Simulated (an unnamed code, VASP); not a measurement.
## BeZn3Se4 in VASP and in the unnamed code

```
Be Zn Se
1.0
     3.94894    0.00000    0.00000
     0.00000    7.93881    0.00000
     0.00000    0.00000    5.57248
Be Zn Se
1 3 4
Cartesian
  1.9745 0.0000 2.8199
  0.0000 6.0470 0.0003
  0.0000 1.8918 0.0003
  1.9745 3.9694 2.7806
  1.9745 6.0831 4.0978
  0.0000 0.0000 1.6012
  1.9745 1.8557 4.0978
  0.0000 3.9694 1.3196
```

Alike in both runs: functional PBE; k mesh 4 × 2 × 4; occupations gaussian, width 0.1 eV; no spin polarisation.

The unnamed code relaxed the structure, and its values are those at the end. VASP's run is a single point on that final structure, the one shown.

```csv
,VASP,unnamed code
version,VASP 6.6.1,unnamed code
potentials or method,"VASP PAW PBE potentials, release 64 (Be, Zn, Se)","scalar-relativistic, plane waves, PAW"
plane-wave cutoff (eV),520,420
valence electrons in the cell,62,102
```

VASP gave:

| Quantity | Value |
| --- | --- |
| gap on the k mesh at the Fermi level (eV) | 1.65 |
| least direct gap on the mesh (eV) | 1.65 |
| pressure (GPa) | 0.4 |
| rms of the force components (eV/Å) | 0.020 |

Task: Estimate the unnamed code's values.

Result: gap on the k mesh at the Fermi level (eV): 1.65; least direct gap on the mesh (eV): 1.65; pressure (GPa): 0.2; rms of the force components (eV/Å): 0.019.

With one functional, cell and mesh, what is left measures potentials, basis and numerics. VASP's potentials hold 62 valence electrons a cell and the unnamed code's 102, so a difference there can come from the potentials and not from the codes.

Run times:

- unnamed code: 80 s of wall time on 1 thread of an AMD EPYC 7R43 (Zen 3), started by `dft run input.yaml --threads 1 --pin off --max-ram 2560MiB --backend cpu --events-out ev --progress --plain --runs-dir out`.

Each time is that of a single run on a shared host, so it is rough. The unnamed code's time covers its whole relaxation, of 4 steps. The unnamed code was a development build.
